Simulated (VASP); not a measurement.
Wanted: the native input for a VASP 6.6.1 run.

* Task: single point
* Functional: PBE
* Potentials or basis: VASP PAW PBE potentials, release 64 (Fe, Ag)
* Cutoff: 520 eV
* k mesh: 10 × 10 × 1
* Occupations: gaussian, width 0.1 eV
* Spin: collinear spin, ferromagnetic start
* Starting moments: [3.24, 2.6, 2.67, 2.71, 2.61, 3.23, 1.0] μB
* Dipole correction: yes
* Further INCAR settings: ALGO = Normal; EDIFF = 1e-06; NBANDS = 42; NELMDL = -8

The structure of Fe6Ag lies in POSCAR:

```
Fe6Ag
1.0
    2.8315796509      0.0000000000      0.0000000000
    0.0000000000      2.8315796509      0.0000000000
    0.0000000000      0.0000000000     26.0789491272
Fe Ag
6 1
Direct
    0.5000000000      0.5000000000      0.3259333786
    0.0000000000      0.0000000000      0.3802219858
    0.5000000000      0.5000000000      0.4345105930
    0.0000000000      0.0000000000      0.4899791220
    0.5000000000      0.5000000000      0.5444457104
    0.0000000000      0.0000000000      0.6000767208
    0.5000000000      0.5000000000      0.6734764679
```

The input as run:

INCAR

```
PREC = Accurate ; ENCUT = 520
EDIFF = 1E-6 ; ISMEAR = 0
SIGMA = 0.1 ; LREAL = F
LASPH = T ; NELM = 200
ALGO = Normal ; ISIF = 2
LWAVE = F ; LCHARG = F
ISPIN = 2 ; MAGMOM = 3.24 2.6 2.67 2.71 2.61 3.23 1
LORBIT = 11 ; LMAXMIX = 4
LDIPOL = T ; IDIPOL = 3
DIPOL = 0.5 0.5 0.493 ; GGA = PE
NBANDS = 42 ; GGA_COMPAT = F
NELMDL = -8
```

KPOINTS

```
Automatic mesh
0
Gamma
  10 10 1
```

Potentials or basis: VASP PAW PBE potentials, release 64 (Fe, Ag).

The run is started by

```bash
$ cat potpaw_PBE.64/Fe/POTCAR potpaw_PBE.64/Ag/POTCAR > POTCAR
$ mpirun -np 1 vasp_std > vasp.out
```

Results of the run:

```json
{"Largest force": "0.270 eV/Å", "Net moment": "15.29 μB per cell", "Site moments": "Fe +2.96, +2.31, +2.39, +2.36, +2.77 (each value once); Ag +0.02 μB", "Valence electrons inside the program's atomic spheres": "Fe 6.92, 7.27, 7.25, 7.01 (each value once); Ag 9.87"}
```

Run time: 38 min on 1 thread of Intel Xeon 8259CL, on a shared host, peak memory 0.59 GiB.
